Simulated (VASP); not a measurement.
Here is a VASP 6.6.1 calculation.

File POSCAR:

```
GaP
1.0
    0.0526952480      2.7235865497      2.7235865497
    2.7235865497      0.0526952480      2.7235865497
    2.7235865497      2.7235865497      0.0526952480
Ga P
1 1
Direct
    0.0013733777      0.0013733777      0.0013733777
    0.2486266223      0.2486266223      0.2486266223
```

The input INCAR.step1:

```
PREC = Accurate ; ENCUT = 520
ISMEAR = 0 ; SIGMA = 0.01
LREAL = F ; LASPH = T
NELM = 80 ; NBANDS = 16
GGA = PE ; ALGO = Normal
EDIFF = 1E-4 ; LWAVE = T
LCHARG = F
```

INCAR.step2

```
PREC = Accurate ; ENCUT = 520
EDIFF = 1E-7 ; ISMEAR = 0
SIGMA = 0.01 ; LREAL = F
LASPH = T ; NELM = 80
ALGO = Normal ; ISIF = 2
LWAVE = F ; LCHARG = F
METAGGA = R2SCAN ; LMIXTAU = T
NBANDS = 16 ; ISTART = 1
```

The input KPOINTS:

```
Automatic mesh
0
Gamma
  8 8 8
```

Potentials or basis: VASP PAW PBE potentials, release 64 (Ga_d, P).

Run with:

```bash
$ cat potpaw_PBE.64/Ga_d/POTCAR potpaw_PBE.64/P/POTCAR > POTCAR
$ cp INCAR.step1 INCAR
$ mpirun -np 1 vasp_std > vasp.out
$ cp INCAR.step2 INCAR
$ mpirun -np 1 vasp_std > vasp.out
```

(1) What does it give for the pressure?

(2) Predict the band gap on the k mesh.

Results:

(1) 3.0 GPa.

(2) 1.66 eV (least direct gap 2.45 eV).

Caveat: the cell differs from its parent crystal (epitaxial 111 strain -2.0%); the PAW data sets were made with another functional, which shifts forces and pressure a little.

The r2SCAN single point behind this (2 atoms in its input) took 5.3 min on one MPI rank of Intel Xeon 8259CL. The host was shared with other jobs.
